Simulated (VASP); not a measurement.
# P3W (Pm-3m) in VASP: notebook

P3W is run at these levels: PBE; tasks: single point.

All numbers are computed with VASP 6.6.1; they aren't measurements. Logs are shortened: lines on timing, memory, paths and dates and some standing lists are left out, and cuts for length are marked.

**1. The cell of the first run**

Symmetry: Pm-3m, No. 221, cubic system. The conventional cell has a = 3.862 Å, b = 3.862 Å, c = 3.862 Å, α = 90.00°, β = 90.00°, γ = 90.00°. Within 3.6 Å of P (site symmetry 4/mmm) lie 8 P at 2.73 Å and 4 W at 2.73 Å. Within 3.6 Å of W (site symmetry m-3m) lie 12 P at 2.73 Å.

**2. Single point, PBE**

INCAR reads:

```
SYSTEM = P3W
ALGO     = Normal         ! electronic algorithm
EDIFF    = 1E-6           ! SCF threshold, eV
ENCUT    = 500            ! plane-wave cutoff, eV
GGA      = PE             ! functional
GGA_COMPAT= .FALSE.      
ISIF     = 2              ! what is computed and relaxed
ISMEAR   = 0              ! smearing method
LASPH    = .TRUE.         ! aspherical terms in the spheres
LCHARG   = .FALSE.        ! write CHGCAR
LREAL    = .FALSE.        ! projectors in reciprocal space
LWAVE    = .FALSE.        ! write WAVECAR
NBANDS   = 22             ! bands
NELM     = 120            ! most SCF steps
PREC     = Accurate       ! precision mode
SIGMA    = 0.1            ! smearing width, eV
```

KPOINTS reads:

```
k-points
0
G
  4 4 4
  0 0 0
```

POSCAR reads:

```
P3W
1.0
    3.8623641087      0.0000000000      0.0000000000
    0.0000000000      3.8623641087      0.0000000000
    0.0000000000      0.0000000000      3.8623641087
P W
3 1
Direct
    0.0000000000      0.5000000000      0.5000000000
    0.5000000000      0.0000000000      0.5000000000
    0.5000000000      0.5000000000      0.0000000000
    0.0000000000      0.0000000000      0.0000000000
```

Potentials or basis: VASP PAW PBE potentials, release 64 (P, W_sv).

The run is started by

```sh
cat potpaw_PBE.64/P/POTCAR potpaw_PBE.64/W_sv/POTCAR > POTCAR
mpirun -np 1 vasp_std > vasp.out
```

OUTCAR:

```text
SYSTEM = P3W
   EDIFF = 1E-6
   ENCUT = 500
   GGA = PE
   ISIF = 2
   ISMEAR = 0
   LASPH = .TRUE.
   LREAL = .FALSE.
   NELM = 120
   PREC = Accurate

 ion  position               nearest neighbor table
   1  0.000  0.500  0.500-   2 2.73   3 2.73   4 2.73   3 2.73   4 2.73   2 2.73   4 2.73   4 2.73
                             2 2.73   3 2.73   3 2.73   2 2.73
   2  0.500  0.000  0.500-   1 2.73   3 2.73   4 2.73   3 2.73   4 2.73   1 2.73   3 2.73   3 2.73
                             1 2.73   4 2.73   4 2.73   1 2.73
   3  0.500  0.500  0.000-   1 2.73   2 2.73   4 2.73   1 2.73   2 2.73   2 2.73   4 2.73   2 2.73
                             1 2.73   4 2.73   1 2.73   4 2.73
   4  0.000  0.000  0.000-   1 2.73   2 2.73   3 2.73   1 2.73   2 2.73   1 2.73   3 2.73   1 2.73
                             2 2.73   3 2.73   2 2.73   3 2.73

  LATTYP: Found a simple cubic cell.
 ALAT       =     3.8623641087

  Lattice vectors:

 A1 = (   3.8623641087,   0.0000000000,   0.0000000000)
 A2 = (   0.0000000000,   3.8623641087,   0.0000000000)
 A3 = (   0.0000000000,   0.0000000000,   3.8623641087)

Analysis of symmetry for initial positions (statically):
=====================================================================
 Subroutine PRICEL returns:
 Original cell was already a primitive cell.

 Routine SETGRP: Setting up the symmetry group for a
 simple cubic supercell.

 Subroutine GETGRP returns: Found 48 space group operations
 (whereof 48 operations were pure point group operations)
 out of a pool of 48 trial point group operations.

The static configuration has the point symmetry O_h .

Analysis of symmetry for dynamics (positions and initial velocities):
=====================================================================
 Subroutine PRICEL returns:
 Original cell was already a primitive cell.

 Routine SETGRP: Setting up the symmetry group for a
 simple cubic supercell.

 Subroutine GETGRP returns: Found 48 space group operations
 (whereof 48 operations were pure point group operations)
 out of a pool of 48 trial point group operations.

The dynamic configuration has the point symmetry O_h .

 Subroutine INISYM returns: Found 48 space group operations
 (whereof 48 operations are pure point group operations),
 and found     1 'primitive' translations

----------------------------------------------------------------------------------------

                                     Primitive cell

  volume of cell :      57.6182

  direct lattice vectors                    reciprocal lattice vectors
     3.862364109  0.000000000  0.000000000     0.258908785  0.000000000  0.000000000
     0.000000000  3.862364109  0.000000000     0.000000000  0.258908785  0.000000000
     0.000000000  0.000000000  3.862364109     0.000000000  0.000000000  0.258908785

  length of vectors
     3.862364109  3.862364109  3.862364109     0.258908785  0.258908785  0.258908785

  position of ions in fractional coordinates (direct lattice)
     0.000000000  0.500000000  0.500000000
     0.500000000  0.000000000  0.500000000
     0.500000000  0.500000000  0.000000000
     0.000000000  0.000000000  0.000000000

  ion indices of the primitive-cell ions
   primitive index   ion index
                 1           1
                 2           2
                 3           3
                 4           4

----------------------------------------------------------------------------------------

 KPOINTS: k-points

Automatic generation of k-mesh.
 Grid dimensions read from file:
 generate k-points for:    4    4    4

 Generating k-lattice:

  Cartesian coordinates                     Fractional coordinates (reciprocal lattice)
     0.064727196  0.000000000  0.000000000     0.250000000  0.000000000  0.000000000
     0.000000000  0.064727196  0.000000000     0.000000000  0.250000000  0.000000000
     0.000000000  0.000000000  0.064727196     0.000000000  0.000000000  0.250000000

  Length of vectors
     0.064727196  0.064727196  0.064727196

  Shift w.r.t. Gamma in fractional coordinates (k-lattice)
     0.000000000  0.000000000  0.000000000

 Subroutine IBZKPT returns following result:
 ===========================================

 Found     10 irreducible k-points:

 Following reciprocal coordinates:
            Coordinates               Weight
  0.000000  0.000000  0.000000      1.000000
  0.250000  0.000000  0.000000      6.000000
  0.500000  0.000000  0.000000      3.000000
  0.250000  0.250000  0.000000     12.000000
  0.500000  0.250000  0.000000     12.000000
  0.500000  0.500000  0.000000      3.000000
  0.250000  0.250000  0.250000      8.000000
  0.500000  0.250000  0.250000     12.000000
  0.500000  0.500000  0.250000      6.000000
  0.500000  0.500000  0.500000      1.000000
   k-points           NKPTS =     10   k-points in BZ     NKDIM =     10   number of bands    NBANDS=     22
   number of dos      NEDOS =    301   number of ions     NIONS =      4
   total plane-waves  NPLWV =  21952
   dimension x,y,z NGX =    28 NGY =   28 NGZ =   28
   dimension x,y,z NGXF=    56 NGYF=   56 NGZF=   56
   ions per type =               3   1
   NGX,Y,Z   is equivalent  to a cutoff of  12.05, 12.05, 12.05 a.u.
   NGXF,Y,Z  is equivalent  to a cutoff of  24.10, 24.10, 24.10 a.u.
 SYSTEM =  P3W
   PREC   = accura    normal or accurate (medium, high low for compatibility)
   ISTART =      0    job   : 0-new  1-cont  2-samecut
   ICHARG =      2    charge: 1-file 2-atom 10-const
   ISPIN  =      1    spin polarized calculation?
   LNONCOLLINEAR =      F non collinear calculations
   LSORBIT =      F    spin-orbit coupling
   LASPH  =      T    aspherical Exc in radial PAW
   ENCUT  =  500.0 eV  36.75 Ry    6.06 a.u.   7.04  7.04  7.04*2*pi/ulx,y,z
   NELM   =    120;   NELMIN=  2; NELMDL= -5     # of ELM steps
   EDIFF  = 0.1E-05   stopping-criterion for ELM
   LREAL  =      F    real-space projection
   EDIFFG = 0.1E-04   stopping-criterion for IOM
   NSW    =      0    number of steps for IOM
   IBRION =     -1    ionic relax: 0-MD 1-quasi-New 2-CG
   NFREE  =      0    steps in history (QN), initial steepest desc. (CG)
   ISIF   =      2    stress and relaxation
   ISYM   =      2    0-nonsym 1-usesym 2-fastsym
   POTIM  = 0.5000    time-step for ionic-motion
   TEBEG  =    0.0;   TEEND  =   0.0 temperature during run
   PSTRESS=    0.0 pullay stress
   NELECT =      29.0000    total number of electrons
   NUPDOWN=      -1.0000    fix difference up-down
   EMIN   =  10.00;   EMAX   =-10.00  energy-range for DOS
   EFERMI =   0.00;   METHOD = LEGACY
   ISMEAR =     0;   SIGMA  =   0.10  broadening in eV -4-tet -1-fermi 0-gaus
   EFERMI_NEDOS =   21; number of points for ismear=-14 and -15
   IALGO  =     38    algorithm
   IMIX   =      4    mixing-type and parameters
     AMIX     =   0.40;   BMIX     =  1.00
     AMIX_MAG =   1.60;   BMIX_MAG =  1.00
  volume/ion in A,a.u.               =      14.40        97.21
  Fermi-wavevector in a.u.,A,eV,Ry     =   1.302230  2.460857 23.072792  1.695802
  Thomas-Fermi vector in A             =   2.433311
   LORBIT       =      0    0 simple, 1 ext, 2 COOP (PROOUT), +10 PAW based schemes
   GGA     = PE    functional components
   LHFCALC =     F    Hartree Fock is set to
   AEXX    =    0.0000 exact exchange contribution
   IVDW    =     0    specifies the selected vdW correction
   LEPSILON=     F    determine dielectric tensor
   LRPA    =     F    only Hartree local field effects (RPA)
 non-spin polarized calculation
 Gauss-broadening in eV      SIGMA  =   0.10
  energy-cutoff  :      500.00
  volume of cell :       57.62
 maximum number of plane-waves:      1492
   NGX = 15   NGY = 15   NGZ = 15

 number of electron      29.0000015 magnetization

 Free energy of the ion-electron system (eV)
  ---------------------------------------------------
  ext. energy  EPLUGINS =         0.00000000
  ---------------------------------------------------
  free energy    TOTEN  =       -25.86988131 eV

  energy without entropy =      -25.84402236  energy(sigma->0) =      -25.85695184

 E-fermi :  10.9209     XC(G=0): -12.1987

 val. band max:       10.8698982399   @ k =   0.0000   0.0000   0.0000
 cond. band min:      10.9699564049   @ k =   0.2500   0.2500   0.0000
 fundamental gap:      0.1000581651
 Fermi energy:        10.9208686157

 k-point     1 :       0.0000    0.0000    0.0000
  band No.  band energies     occupation
      1     -63.5211      2.00000
      2     -27.7311      2.00000
      3     -27.7311      2.00000
      4     -27.7311      2.00000
      5      -5.0202      2.00000
      6       2.1229      2.00000
[... 14 lines left out ...]
     21      14.5920      0.00000
     22      14.5920      0.00000

 k-point     2 :       0.2500    0.0000    0.0000
  band No.  band energies     occupation
      1     -63.5209      2.00000
      2     -27.7465      2.00000
      3     -27.7297      2.00000
      4     -27.7297      2.00000
      5      -4.4063      2.00000
      6       0.1326      2.00000
[... 14 lines left out ...]
     21      13.7456      0.00000
     22      14.4159      0.00000

 k-point     3 :       0.5000    0.0000    0.0000
  band No.  band energies     occupation
      1     -63.5208      2.00000
      2     -27.7619      2.00000
      3     -27.7284      2.00000
      4     -27.7284      2.00000
      5      -3.0428      2.00000
      6      -2.0707      2.00000
[... 14 lines left out ...]
     21      16.1900      0.00000
     22      16.9180      0.00000
[... 126 lines left out ...]
 k-point     9 :       0.5000    0.5000    0.2500
  band No.  band energies     occupation
      1     -63.5201      2.00000
      2     -27.7559      2.00000
      3     -27.7559      2.00000
      4     -27.7398      2.00000
      5      -1.1302      2.00000
      6      -0.5146      2.00000
[... 14 lines left out ...]
     21      15.2234      0.00000
     22      16.0999      0.00000

 k-point    10 :       0.5000    0.5000    0.5000
  band No.  band energies     occupation
      1     -63.5199      2.00000
      2     -27.7539      2.00000
      3     -27.7539      2.00000
      4     -27.7539      2.00000
      5      -0.3814      2.00000
      6      -0.3814      2.00000
[... 14 lines left out ...]
     21      15.5653      0.00000
     22      15.5653      0.00000

------------------------ aborting loop because EDIFF is reached ----------------------------------------

  FORCE on cell =-STRESS in cart. coord.  units (eV):
  Direction    XX          YY          ZZ          XY          YZ          ZX
  --------------------------------------------------------------------------------------
  -------------------------------------------------------------------------------------
  Total       -0.1134592     -0.1134592     -0.1134592     -0.0000000     -0.0000000     -0.0000000
  in kB       -3.1549370     -3.1549370     -3.1549370     -0.0000000     -0.0000000     -0.0000000
  external PRESSURE =      -3.1549370 kB  Pullay stress =       0.0000000 kB

 VOLUME and BASIS-vectors are now :
 -----------------------------------------------------------------------------
  energy-cutoff  :      500.00
  volume of cell :       57.62
      direct lattice vectors                 reciprocal lattice vectors
     3.862364109  0.000000000  0.000000000     0.258908785  0.000000000  0.000000000
     0.000000000  3.862364109  0.000000000     0.000000000  0.258908785  0.000000000
     0.000000000  0.000000000  3.862364109     0.000000000  0.000000000  0.258908785

 POSITION                                       TOTAL-FORCE (eV/Angst)
 -----------------------------------------------------------------------------------
      0.00000      1.93118      1.93118         0.000000      0.000000      0.000000
      1.93118      0.00000      1.93118         0.000000      0.000000      0.000000
      1.93118      1.93118      0.00000         0.000000      0.000000      0.000000
      0.00000      0.00000      0.00000         0.000000      0.000000      0.000000
 -----------------------------------------------------------------------------------
    total drift:                               -0.000000     -0.000000     -0.000000

  FREE ENERGIE OF THE ION-ELECTRON SYSTEM (eV)
  ---------------------------------------------------
  free  energy   TOTEN  =       -25.8698813126 eV

  energy  without entropy=      -25.8440223590  energy(sigma->0) =      -25.85695184
```

Run time: 19 s. Hardware: 1 thread of Intel Xeon (Emerald Rapids), shared host; peak memory 0.16 GiB.

What came out:

```
Free energy            : -25.8699 eV
Pressure               : -0.3 GPa
Band gap on the k mesh : zero (an odd number of electrons rules out a gap without spin polarisation)
```

Levels at points of the mesh, in eV from the Fermi level:
```
           k point  band 10  band 11  band 12  band 13  band 14  band 15  band 16  band 17  band 18  band 19
(0.00, 0.00, 0.00)    -5.97    -1.43    -1.43    -1.43    -0.79    -0.05    -0.05     0.07     0.07     0.07
(0.50, 0.00, 0.00)    -5.23    -2.77    -2.77    -2.19    -1.56    -1.05     0.61     0.73     0.73     5.07
(0.50, 0.50, 0.00)    -4.65    -3.17    -2.70    -1.44    -1.44    -0.51    -0.32     1.36     4.03     4.57
(0.50, 0.50, 0.50)    -6.68    -6.68    -1.82     0.27     0.27     1.48     1.48     1.48     4.32     4.32
```

Caveat: the k points lie up to 0.41 Å⁻¹ apart, too coarse for converged energies and pressures of a metal; spin-orbit coupling is left out, which moves the levels of the heavy elements; an odd number of electrons without spin polarisation forces a metal; a magnetic or distorted state may lie lower.

(Part 1 of 2 ends here.)

The gap in the log of VASP goes by the Fermi energy; the results here count the filled bands.